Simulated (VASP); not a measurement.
A run of VASP 6.6.1:

Contents of INCAR:

```
PREC = Accurate ; ENCUT = 500
EDIFF = 1E-6 ; ISMEAR = 0
SIGMA = 0.01 ; LREAL = F
LASPH = T ; NELM = 120
ALGO = Normal ; ISIF = 2
LWAVE = F ; LCHARG = F
NBANDS = 16 ; GGA_COMPAT = F
```

KPOINTS

```
Automatic mesh
0
Gamma
  10 10 10
```

The input POSCAR:

```
GaP
1.0
    0.0000000000      2.6514294726      2.6514294726
    2.6514294726      0.0000000000      2.6514294726
    2.6514294726      2.6514294726      0.0000000000
Ga P
1 1
Direct
    0.0000000000      0.0000000000      0.0000000000
    0.7500000000      0.7500000000      0.7500000000
```

Potentials or basis: VASP PAW LDA potentials, release 64 (Ga_d, P).

Run with:

```bash
$ cat potpaw_LDA.64/Ga_d/POTCAR potpaw_LDA.64/P/POTCAR > POTCAR
$ mpirun -np 1 vasp_std > vasp.out
```

Hardware: 1 thread of Intel Xeon 8259CL, with other jobs on the host.

Problem. How long does it take, and how much memory?

Solution. It took 21 s on 1 thread of Intel Xeon 8259CL (shared host), peak memory 0.15 GiB. Counts: scf iterations 12, k points 47.
